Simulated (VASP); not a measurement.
# LiTa12 in VASP: relaxation of the atoms with PBE

Aim: the relaxation of the atoms of LiTa12 with PBE.

Program: VASP 6.6.1. These are calculated values, not measurements. Logs are shortened: lines on timing, memory, paths and dates and some standing lists are left out, and cuts for length are marked.

**1. The cell of the first run**

The cell holds a slab with vacuum, 13 atoms: a = 5.749 Å, b = 5.749 Å, c = 20.027 Å, α = 90.00°, β = 90.00°, γ = 109.47°.

**2. Relaxation of the atoms, PBE**

Contents of INCAR:

```
  ALGO = Normal
  DIPOL = 0.5 0.5 0.331
  EDIFF = 1E-6
  EDIFFG = -0.025
  ENCUT = 520
  GGA = PE
  IBRION = 2
  IDIPOL = 3
  ISIF = 2
  ISMEAR = 0
  KPAR = 4
  LASPH = T
  LCHARG = F
  LDIPOL = T
  LREAL = F
  LWAVE = F
  NELM = 60
  NSW = 36
  PREC = Accurate
  SIGMA = 0.1
```

Contents of KPOINTS:

```
k-points
0
Gamma
  5 5 1
```

Contents of POSCAR:

```
LiTa12
1.0
    5.7486197044      0.0000000000      0.0000000000
   -1.9162065681      5.4198506339      0.0000000000
    0.0000000000      0.0000000000     20.0266897310
Ta Li
12 1
Selective dynamics
Direct
    0.2500000000      0.2500000000      0.1997334584  F F F
    0.2500000000      0.7500000000      0.1997334584  F F F
    0.7500000000      0.2500000000      0.1997334584  F F F
    0.7500000000      0.7500000000      0.1997334584  F F F
    0.0000000000      0.0000000000      0.3127671385  F F F
    0.0000000000      0.5000000000      0.3127671385  F F F
    0.5000000000      0.0000000000      0.3127671385  F F F
    0.5000000000      0.5000000000      0.3127671385  F F F
    0.2500000000      0.2500000000      0.4257663071  F F F
    0.2500000000      0.7500000000      0.4257663071  F F F
    0.7500000000      0.2500000000      0.4257663071  F F F
    0.7500000000      0.7500000000      0.4257663071  F F F
    0.3333333333      0.5833333333      0.5474681451  F F T
```

Potentials or basis: VASP PAW PBE potentials, release 64 (Ta_pv, Li_sv).

Run with:

```
> cat potpaw_PBE.64/Ta_pv/POTCAR potpaw_PBE.64/Li_sv/POTCAR > POTCAR
> mpirun -np 4 vasp_std > vasp.out
```

OUTCAR:

```text
EDIFF = 1E-6
   EDIFFG = -0.025
   ENCUT = 520
   GGA = PE
   IBRION = 2
   ISIF = 2
   ISMEAR = 0
   LASPH = T
   LREAL = F
   NELM = 60
   NSW = 36
   PREC = Accurate

 ion  position               nearest neighbor table
   1  0.250  0.250  0.200-   5 2.81   8 2.81   2 2.87   2 2.87   3 2.87   3 2.87   7 3.26   6 3.26
                             4 3.32   4 3.32
   2  0.250  0.750  0.200-   6 2.81   7 2.81   1 2.87   1 2.87   4 2.87   4 2.87   5 3.26   8 3.26
                             3 3.32   3 3.32
   3  0.750  0.250  0.200-   6 2.81   7 2.81   4 2.87   4 2.87   1 2.87   1 2.87   5 3.26   8 3.26
                             2 3.32   2 3.32
   4  0.750  0.750  0.200-   5 2.81   8 2.81   3 2.87   3 2.87   2 2.87   2 2.87   7 3.26   6 3.26
                             1 3.32   1 3.32
   5  0.000  0.000  0.313-   9 2.81  12 2.81   1 2.81   4 2.81   6 2.87   6 2.87   7 2.87   7 2.87
                            11 3.26  10 3.26   3 3.26   2 3.26   8 3.32   8 3.32
   6  0.000  0.500  0.313-  10 2.81  11 2.81   2 2.81   3 2.81   5 2.87   5 2.87   8 2.87   8 2.87
                             9 3.26  12 3.26   1 3.26   4 3.26   7 3.32   7 3.32
   7  0.500  0.000  0.313-  10 2.81  11 2.81   2 2.81   3 2.81   8 2.87   8 2.87   5 2.87   5 2.87
                             9 3.26  12 3.26   1 3.26   4 3.26   6 3.32   6 3.32
   8  0.500  0.500  0.313-   9 2.81  12 2.81   1 2.81   4 2.81   7 2.87   7 2.87   6 2.87   6 2.87
                            11 3.26  10 3.26   3 3.26   2 3.26   5 3.32   5 3.32
   9  0.250  0.250  0.426-   5 2.81   8 2.81  10 2.87  10 2.87  11 2.87  11 2.87  13 3.04   6 3.26
                             7 3.26  12 3.32  12 3.32
  10  0.250  0.750  0.426-  13 2.72   7 2.81   6 2.81   9 2.87   9 2.87  12 2.87  12 2.87   8 3.26
                             5 3.26  11 3.32  11 3.32
  11  0.750  0.250  0.426-   6 2.81   7 2.81  12 2.87  12 2.87   9 2.87   9 2.87   5 3.26   8 3.26
                            10 3.32  10 3.32
  12  0.750  0.750  0.426-   5 2.81   8 2.81  11 2.87  11 2.87  10 2.87  10 2.87   7 3.26   6 3.26
                             9 3.32   9 3.32
  13  0.333  0.583  0.547-  10 2.72   9 3.04

  LATTYP: Found a base centered orthorhombic cell.
 ALAT       =     6.6379342676
 B/A-ratio  =     1.4142135624
 C/A-ratio  =     3.0170063341

  Lattice vectors:

 A1 = (   5.7486197044,   0.0000000000,   0.0000000000)
 A2 = (  -1.9162065681,   5.4198506339,   0.0000000000)
 A3 = (   0.0000000000,   0.0000000000,  20.0266897310)

Analysis of symmetry for initial positions (statically):
=====================================================================
 Subroutine PRICEL returns:
 Original cell was already a primitive cell.

 Routine SETGRP: Setting up the symmetry group for a
 base centered orthorhombic supercell.

 Subroutine GETGRP returns: Found  1 space group operations
 (whereof  1 operations were pure point group operations)
 out of a pool of  8 trial point group operations.

The static configuration has the point symmetry C_1 .

Analysis of symmetry for dynamics (positions and initial velocities):
=====================================================================
 Subroutine PRICEL returns:
 Original cell was already a primitive cell.

 Routine SETGRP: Setting up the symmetry group for a
 base centered orthorhombic supercell.

 Subroutine GETGRP returns: Found  1 space group operations
 (whereof  1 operations were pure point group operations)
 out of a pool of  8 trial point group operations.

The dynamic configuration has the point symmetry C_1 .

Analysis of constrained symmetry for selective dynamics:
=====================================================================
 Subroutine PRICEL returns:
 Original cell was already a primitive cell.

 Routine SETGRP: Setting up the symmetry group for a
 base centered orthorhombic supercell.

 Subroutine GETGRP returns: Found  1 space group operations
 (whereof  1 operations were pure point group operations)
 out of a pool of  8 trial point group operations.

The constrained configuration has the point symmetry C_1 .

 Subroutine INISYM returns: Found  1 space group operations
 (whereof  1 operations are pure point group operations),
 and found     1 'primitive' translations

----------------------------------------------------------------------------------------

[... 65 lines left out ...]
 ===========================================

 Found     13 irreducible k-points:

 Following reciprocal coordinates:
            Coordinates               Weight
  0.000000  0.000000  0.000000      1.000000
  0.200000  0.000000  0.000000      2.000000
  0.000000  0.200000  0.000000      2.000000
  0.400000  0.000000  0.000000      2.000000
  0.000000  0.400000  0.000000      2.000000
  0.200000  0.200000  0.000000      2.000000
  0.400000  0.200000  0.000000      2.000000
  0.200000  0.400000  0.000000      2.000000
 -0.400000  0.200000  0.000000      2.000000
  0.200000 -0.400000  0.000000      2.000000
 -0.200000  0.200000  0.000000      2.000000
  0.400000  0.400000  0.000000      2.000000
 -0.400000  0.400000  0.000000      2.000000
   k-points           NKPTS =     13   k-points in BZ     NKDIM =     13   number of bands    NBANDS=     81
   number of dos      NEDOS =    301   number of ions     NIONS =     13
   total plane-waves  NPLWV = 345600
   dimension x,y,z NGX =    48 NGY =   48 NGZ =  150
   dimension x,y,z NGXF=    96 NGYF=   96 NGZF=  300
   ions per type =              12   1
   NGX,Y,Z   is equivalent  to a cutoff of  13.88, 13.88, 12.45 a.u.
   NGXF,Y,Z  is equivalent  to a cutoff of  27.76, 27.76, 24.90 a.u.
 SYSTEM =  unknown system
   PREC   = accura    normal or accurate (medium, high low for compatibility)
   ISTART =      0    job   : 0-new  1-cont  2-samecut
   ICHARG =      2    charge: 1-file 2-atom 10-const
   ISPIN  =      1    spin polarized calculation?
   LNONCOLLINEAR =      F non collinear calculations
   LSORBIT =      F    spin-orbit coupling
   LASPH  =      T    aspherical Exc in radial PAW
   ENCUT  =  520.0 eV  38.22 Ry    6.18 a.u.  10.69 10.69 37.24*2*pi/ulx,y,z
   NELM   =     60;   NELMIN=  2; NELMDL= -5     # of ELM steps
   EDIFF  = 0.1E-05   stopping-criterion for ELM
   LREAL  =      F    real-space projection
   EDIFFG = -.3E-01   stopping-criterion for IOM
   NSW    =     36    number of steps for IOM
   IBRION =      2    ionic relax: 0-MD 1-quasi-New 2-CG
   NFREE  =      1    steps in history (QN), initial steepest desc. (CG)
   ISIF   =      2    stress and relaxation
   ISYM   =      2    0-nonsym 1-usesym 2-fastsym
   POTIM  = 0.5000    time-step for ionic-motion
   TEBEG  =    0.0;   TEEND  =   0.0 temperature during run
   PSTRESS=    0.0 pullay stress
   NELECT =     135.0000    total number of electrons
   NUPDOWN=      -1.0000    fix difference up-down
   EMIN   =  10.00;   EMAX   =-10.00  energy-range for DOS
   EFERMI =   0.00;   METHOD = LEGACY
   ISMEAR =     0;   SIGMA  =   0.10  broadening in eV -4-tet -1-fermi 0-gaus
   EFERMI_NEDOS =   21; number of points for ismear=-14 and -15
   IALGO  =     38    algorithm
   IMIX   =      4    mixing-type and parameters
     AMIX     =   0.40;   BMIX     =  1.00
     AMIX_MAG =   1.60;   BMIX_MAG =  1.00
  volume/ion in A,a.u.               =      48.00       323.90
  Fermi-wavevector in a.u.,A,eV,Ry     =   0.982802  1.857227 13.141866  0.965900
  Thomas-Fermi vector in A             =   2.113912
   LORBIT       =      0    0 simple, 1 ext, 2 COOP (PROOUT), +10 PAW based schemes
   GGA     = PE    functional components
   LHFCALC =     F    Hartree Fock is set to
   AEXX    =    0.0000 exact exchange contribution
   IVDW    =     0    specifies the selected vdW correction
   LEPSILON=     F    determine dielectric tensor
   LRPA    =     F    only Hartree local field effects (RPA)
 conjugate gradient relaxation of ions
 non-spin polarized calculation
 Gauss-broadening in eV      SIGMA  =   0.10
  energy-cutoff  :      520.00
  volume of cell :      623.96
 maximum number of plane-waves:     16835
 NGX is ok and might be reduce to    48

 dipolmoment           0.000000      0.000000      0.360202 electrons x Angstroem

--------------------------------------- Ionic step        1  -------------------------------------------

 number of electron     134.9999986 magnetization

 Free energy of the ion-electron system (eV)
  ---------------------------------------------------
  ext. energy  EPLUGINS =         0.00000000
  ---------------------------------------------------
  free energy    TOTEN  =      -135.03671850 eV

  energy without entropy =     -134.95297728  energy(sigma->0) =     -134.99484789

------------------------ aborting loop because EDIFF is reached ----------------------------------------

  FORCE on cell =-STRESS in cart. coord.  units (eV):
  Direction    XX          YY          ZZ          XY          YZ          ZX
  --------------------------------------------------------------------------------------
  -------------------------------------------------------------------------------------
  Total      -13.0847398    -12.6780499      2.5682034      0.3680839     -0.2612546      0.3719152
  in kB      -33.5981687    -32.5538960      6.5944705      0.9451426     -0.6708331      0.9549804
  external PRESSURE =     -19.8525314 kB  Pullay stress =       0.0000000 kB
[... 175 lines left out ...]
--------------------------------------- Ionic step        5  -------------------------------------------

 number of electron     134.9999984 magnetization

 dipolmoment           0.000000      0.000000     -0.425595 electrons x Angstroem

 Free energy of the ion-electron system (eV)
  ---------------------------------------------------
  ext. energy  EPLUGINS =         0.00000000
  ---------------------------------------------------
  free energy    TOTEN  =      -135.04165633 eV

  energy without entropy =     -134.95772474  energy(sigma->0) =     -134.99969053

 E-fermi :  -0.1777     XC(G=0):  -5.6965

 val. band max:       -0.1796620074   @ k =  -0.4000   0.2000   0.0000
 cond. band min:      -0.1299464881   @ k =   0.2000  -0.4000   0.0000
 fundamental gap:      0.0497155194
 Fermi energy:        -0.1777082927

 k-point     1 :       0.0000    0.0000    0.0000
  band No.  band energies     occupation
      1     -47.9214      2.00000
      2     -34.7358      2.00000
      3     -34.7241      2.00000
      4     -34.7114      2.00000
      5     -34.7026      2.00000
      6     -34.6501      2.00000
[... 1055 lines left out ...]
     78       1.1618      0.00000
     79       1.2403      0.00000
 [bands above 79 left out]

------------------------ aborting loop because EDIFF is reached ----------------------------------------

 vacuum level on the upper side and lower side of the slab       (xc-potential included)        -1.408         1.019

  FORCE on cell =-STRESS in cart. coord.  units (eV):
  Direction    XX          YY          ZZ          XY          YZ          ZX
  --------------------------------------------------------------------------------------
  -------------------------------------------------------------------------------------
  Total      -13.1350804    -12.7287966      2.1753974      0.4149092     -0.2316246      0.3287119
  in kB      -33.7274301    -32.6842002      5.5858480      1.0653776     -0.5947510      0.8440458
  external PRESSURE =     -20.2752608 kB  Pullay stress =       0.0000000 kB
[... 28 lines left out ...]
  FREE ENERGIE OF THE ION-ELECTRON SYSTEM (eV)
  ---------------------------------------------------
  free  energy   TOTEN  =      -135.0416563256 eV

  energy  without entropy=     -134.9577247373  energy(sigma->0) =     -134.99969053

 reached required accuracy - stopping structural energy minimisation

 vacuum level on the upper side and lower side of the slab         1.952         4.464
```

Wall time 18 min (4 MPI ranks of Intel Xeon 6975P-C (Granite Rapids), shared host); peak memory 1.1 GiB.

What came out:

```yaml
Free_energy: -135.0417 eV
Energy_gained_by_relaxing: 0.4 meV/atom
Ionic_steps: 5
Band_gap_on_the_k_mesh: zero (an odd number of electrons rules out a gap without spin polarisation)
```

Step by step:
```tsv
step	energy change (eV)	largest force on free atoms (eV/Å)	pressure (GPa)
1	0.0000	0.1785	-1.99
2	-0.0014	0.1498	-1.99
3	-0.0042	0.0660	-2.01
4	-0.0036	0.0878	-2.05
5	-0.0049	0.0008	-2.03
```

Final structure:
```
Ta Li
1.0
     5.74862    0.00000    0.00000
    -1.91621    5.41985    0.00000
     0.00000    0.00000   20.02669
Ta Li
12 1
Direct
  0.25000 0.25000 0.19973
  0.25000 0.75000 0.19973
  0.75000 0.25000 0.19973
  0.75000 0.75000 0.19973
  0.00000 0.00000 0.31277
  0.00000 0.50000 0.31277
  0.50000 0.00000 0.31277
  0.50000 0.50000 0.31277
  0.25000 0.25000 0.42577
  0.25000 0.75000 0.42577
  0.75000 0.25000 0.42577
  0.75000 0.75000 0.42577
  0.33333 0.58333 0.55029
```

Levels at points of the mesh, in eV from the Fermi level:
| k point | band 65 | band 66 | band 67 | band 68 | band 69 | band 70 | band 71 | band 72 |
| --- | --- | --- | --- | --- | --- | --- | --- | --- |
| (0.00, 0.00, 0.00) | 0.26 | 0.34 | 0.37 | 0.56 | 0.90 | 0.98 | 1.08 | 1.15 |

Caveat: the cutoff is under 1.25 times the usual one of these potentials, so pressure, stress and relaxed cells hold a basis-set (Pulay) error; spin-orbit coupling is left out, which moves the levels of the heavy elements.

The gap in the log of VASP goes by the Fermi energy; the results here count the filled bands.